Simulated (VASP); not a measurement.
# GdN (P6_3/mmc) in VASP: notebook, part 2 of 2

VASP 6.6.1. The steps go on from the part before.

**3. Single point, PBEsol, collinear spin, ferromagnetic start**

INCAR

```
  PREC = Accurate
  ENCUT = 520
  EDIFF = 1E-6
  ISMEAR = 0
  SIGMA = 0.05
  LREAL = False
  LASPH = True
  NELM = 150
  ALGO = Normal
  ISIF = 2
  LWAVE = False
  LCHARG = True
  ISPIN = 2
  MAGMOM = 7.54 7.54 0 0
  LORBIT = 11
  LMAXMIX = 6
  GGA = PS
  LELF = True
  LVHAR = True
  NBANDS = 35
```

KPOINTS

```
regular mesh
0
Gamma
  10 10 8
```

POSCAR

```
GdN
1.0
    3.4370865006      0.0000000000      0.0000000000
   -1.7185432503      2.9766042245      0.0000000000
    0.0000000000      0.0000000000      5.9650669071
Gd N
2 2
Direct
    0.3333333333      0.6666666667      0.2500000000
    0.6666666667      0.3333333333      0.7500000000
    0.0000000000      0.0000000000      0.0000000000
    0.0000000000      0.0000000000      0.5000000000
```

Potentials or basis: VASP PAW PBE potentials, release 64 (Gd, N).

Command:

```bash
cat potpaw_PBE.64/Gd/POTCAR potpaw_PBE.64/N/POTCAR > POTCAR
mpirun -np 1 vasp_std > vasp.out
```

OUTCAR:

```text
PREC = Accurate
   ENCUT = 520
   EDIFF = 1E-6
   ISMEAR = 0
   LREAL = False
   LASPH = True
   NELM = 150
   ISIF = 2
   ISPIN = 2
   LORBIT = 11
   GGA = PS

 ion  position               nearest neighbor table
   1  0.333  0.667  0.250-   3 2.48   4 2.48   3 2.48   4 2.48   3 2.48   4 2.48
   2  0.667  0.333  0.750-   3 2.48   4 2.48   3 2.48   4 2.48   3 2.48   4 2.48
   3  0.000  0.000  0.000-   1 2.48   2 2.48   1 2.48   2 2.48   2 2.48   1 2.48
   4  0.000  0.000  0.500-   1 2.48   2 2.48   1 2.48   2 2.48   2 2.48   1 2.48

  LATTYP: Found a hexagonal cell.
 ALAT       =     3.4370865006
 C/A-ratio  =     1.7355009558

  Lattice vectors:

 A1 = (   3.4370865006,   0.0000000000,   0.0000000000)
 A2 = (  -1.7185432503,   2.9766042245,   0.0000000000)
 A3 = (   0.0000000000,   0.0000000000,   5.9650669071)

Analysis of symmetry for initial positions (statically):
=====================================================================
 Subroutine PRICEL returns:
 Original cell was already a primitive cell.

 Routine SETGRP: Setting up the symmetry group for a
 hexagonal supercell.

 Subroutine GETGRP returns: Found 24 space group operations
 (whereof 12 operations were pure point group operations)
 out of a pool of 24 trial point group operations.

The static configuration has the point symmetry D_3d.
 The point group associated with its full space group is D_6h.

Analysis of symmetry for dynamics (positions and initial velocities):
=====================================================================
 Subroutine PRICEL returns:
 Original cell was already a primitive cell.

 Routine SETGRP: Setting up the symmetry group for a
 hexagonal supercell.

 Subroutine GETGRP returns: Found 24 space group operations
 (whereof 12 operations were pure point group operations)
 out of a pool of 24 trial point group operations.

The dynamic configuration has the point symmetry D_3d.
 The point group associated with its full space group is D_6h.

[... 171 lines left out ...]
 cond. band min:       4.2170875484   @ k =   0.3000   0.1000   0.0000
 fundamental gap:      0.0409710707
 Fermi energy:         4.1982619621

 spin component 1

 k-point     1 :       0.0000    0.0000    0.0000
  band No.  band energies     occupation
      1     -39.8074      1.00000
      2     -39.7296      1.00000
      3     -17.9228      1.00000
      4     -16.8639      1.00000
      5     -16.8639      1.00000
      6     -16.7966      1.00000
[... 901 lines left out ...]
     34       9.6654      0.00000
     35      10.4890      0.00000

 [... further k-points ...]

 spin component 2

 k-point     1 :       0.0000    0.0000    0.0000
  band No.  band energies     occupation
      1     -36.7326      1.00000
      2     -36.6304      1.00000
      3     -16.0722      1.00000
      4     -14.6071      1.00000
      5     -14.6071      1.00000
      6     -14.5549      1.00000
[... 901 lines left out ...]
     34      10.6506      0.00000
     35      11.4684      0.00000

 [... further k-points ...]

------------------------ aborting loop because EDIFF is reached ----------------------------------------

  FORCE on cell =-STRESS in cart. coord.  units (eV):
  Direction    XX          YY          ZZ          XY          YZ          ZX
  --------------------------------------------------------------------------------------
  -------------------------------------------------------------------------------------
  Total       -1.9567466     -1.9567466     -2.1507818      0.0000000     -0.0000000      0.0000000
  in kB      -51.3710326    -51.3710326    -56.4650952      0.0000000     -0.0000000      0.0000000
  external PRESSURE =     -53.0690535 kB  Pullay stress =       0.0000000 kB

 VOLUME and BASIS-vectors are now :
 -----------------------------------------------------------------------------
  energy-cutoff  :      520.00
  volume of cell :       61.03
      direct lattice vectors                 reciprocal lattice vectors
     3.437086501  0.000000000  0.000000000     0.290944089  0.167976648  0.000000000
    -1.718543250  2.976604224  0.000000000     0.000000000  0.335953296  0.000000000
     0.000000000  0.000000000  5.965066907     0.000000000  0.000000000  0.167642713

 POSITION                                       TOTAL-FORCE (eV/Angst)
 -----------------------------------------------------------------------------------
     -0.00000      1.98440      1.49127        -0.000000     -0.000000      0.000000
      1.71854      0.99220      4.47380         0.000000      0.000000      0.000000
      0.00000      0.00000      0.00000         0.000000     -0.000000      0.000000
      0.00000      0.00000      2.98253         0.000000     -0.000000      0.000000
 -----------------------------------------------------------------------------------
    total drift:                               -0.000000      0.000000     -0.000000

  FREE ENERGIE OF THE ION-ELECTRON SYSTEM (eV)
  ---------------------------------------------------
  free  energy   TOTEN  =       -47.5773770004 eV

  energy  without entropy=      -47.5768185842  energy(sigma->0) =      -47.57709779

 total charge

# of ion       s       p       d       f       tot
--------------------------------------------------
    1        2.034   5.627   0.564   7.005  15.231
    2        2.034   5.627   0.564   7.005  15.231
    3        1.243   2.370   0.000   0.000   3.613
    4        1.243   2.370   0.000   0.000   3.613
--------------------------------------------------
tot          6.554  15.995   1.128  14.010  37.688

 magnetization (x)

# of ion       s       p       d       f       tot
--------------------------------------------------
    1       -0.002  -0.068   0.084   6.790   6.804
    2       -0.002  -0.068   0.084   6.790   6.804
    3       -0.007  -0.073   0.000   0.000  -0.079
    4       -0.007  -0.073   0.000   0.000  -0.079
--------------------------------------------------
tot         -0.018  -0.281   0.167  13.581  13.449
```

OSZICAR:

```text
N       E                     dE             d eps       ncg     rms          rms(c)
DAV:   1     0.317910345779E+03    0.31791E+03   -0.15834E+04 14484   0.652E+03
DAV:   2     0.355896233943E+02   -0.28232E+03   -0.23336E+03 14590   0.500E+02
[... 13 lines left out ...]
DAV:  74    -0.475774089144E+02    0.17355E-04   -0.11722E-04 18576   0.145E-01    0.237E+00
DAV:  75    -0.475773942208E+02    0.14694E-04   -0.78249E-05 13330   0.119E-01    0.196E+00
DAV:  76    -0.475773838407E+02    0.10380E-04   -0.55699E-05 16728   0.225E-01    0.155E+00
DAV:  77    -0.475773782664E+02    0.55743E-05   -0.14684E-05 14614   0.974E-02    0.973E-01
DAV:  78    -0.475773778546E+02    0.41179E-06   -0.12855E-05 12933   0.290E-02    0.651E-01
DAV:  79    -0.475773770004E+02    0.85426E-06   -0.19622E-06  8160   0.606E-02
   1 F= -.47577377E+02 E0= -.47577098E+02  d E =-.558416E-03  mag=    13.9999
```

stdout:

```text
POSCAR found type information on POSCAR GdN
 POSCAR found :  2 types and       4 ions
 scaLAPACK will be used
 -----------------------------------------------------------------------------
|                                                                             |
|                                                                             |
|     You enforced a specific xc type in the INCAR file but a different       |
|     I HOPE YOU KNOW WHAT YOU ARE DOING!                                     |
|                                                                             |
 -----------------------------------------------------------------------------

 LDA part: xc-table for (Slater+PW92), standard interpolation
 POSCAR, INCAR and KPOINTS ok, starting setup
 FFT: planning ... GRIDC
 FFT: planning ... GRID_SOFT
 FFT: planning ... GRID
 WAVECAR not read
 entering main loop
```

It took 17 min on 1 thread of Intel Xeon 6975P-C (Granite Rapids), shared host; peak memory 0.4 GiB.

What came out:

| Quantity | Value |
| --- | --- |
| Free energy | -47.5774 eV |
| Pressure | -5.3 GPa |
| Band gap on the k mesh | zero (filled and empty bands overlap) |
| Net moment | 14.00 μB per cell |
| Site moments | Gd +6.80; N -0.08 μB |
| Valence electrons inside the program's atomic spheres | Gd 15.23; N 3.61 |

Caveat: the cell stands under tension; the PAW data sets were made with another functional, which shifts forces and pressure a little; spin-orbit coupling is left out, which moves the levels of the heavy elements; semilocal functionals describe open f shells poorly, which spoils levels, moments and volumes.

The gap in the log of VASP goes by the Fermi energy; the results here count the filled bands.